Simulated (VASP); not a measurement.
# MnSb: single point with PBE

MnSb:

```xyz
4
Lattice="4.1500 0.0000 0.0000 -2.0750 3.5940 0.0000 0.0000 0.0000 5.7800" Properties=species:S:1:pos:R:3 pbc="T T T"
Sb    2.0750    1.1980    4.3350
Sb    0.0000    2.3960    1.4450
Mn    0.0000    0.0000    2.8900
Mn    0.0000    0.0000    0.0000
```

```yaml
Program: VASP 6.6.1
Task: single point
Functional: PBE
Potentials_or_basis: VASP PAW PBE potentials, release 64 (Sb, Mn_pv)
Cutoff: 520 eV
k_mesh: 7 × 7 × 5
Occupations: fermi-dirac, width 0.05 eV
Spin: collinear spin, ferrimagnetic start
Starting_moments: "[0.0, 0.0, 4.0, -2.0] μB"
Dipole_correction: no
Further_INCAR_settings: ALGO = Normal; EDIFF = 1e-07; NBANDS = 30
```

* Pressure: -3.6 GPa
* Band gap on the k mesh: zero (filled and empty bands overlap)
* Net moment: 0.00 μB per cell
* Site moments: Sb +0.00; Mn +3.33, -3.33 μB
* Valence electrons inside the program's atomic spheres: Sb 2.44; Mn 11.52

Stress tensor (GPa, compression positive):
```
-3.64  0.00  0.00
 0.00 -3.64  0.00
 0.00  0.00 -3.55
```

Levels at points of the mesh, in eV from the Fermi level:
Spin up:
```csv
k point,band 16,band 17,band 18,band 19,band 20,band 21
"(0.00, 0.00, 0.00)",-0.77,0.57,0.57,0.78,0.78,1.46
```
Spin down:
```csv
k point,band 16,band 17,band 18,band 19,band 20,band 21
"(0.00, 0.00, 0.00)",-0.77,0.57,0.57,0.78,0.78,1.46
```

It took 120 s on 1 thread of Intel(R) Xeon(R) 6975P-C (Granite Rapids) (shared host), peak memory 0.32 GiB.

Caveat: the cell stands under tension; spin-orbit coupling is left out, which moves the levels of the heavy elements.
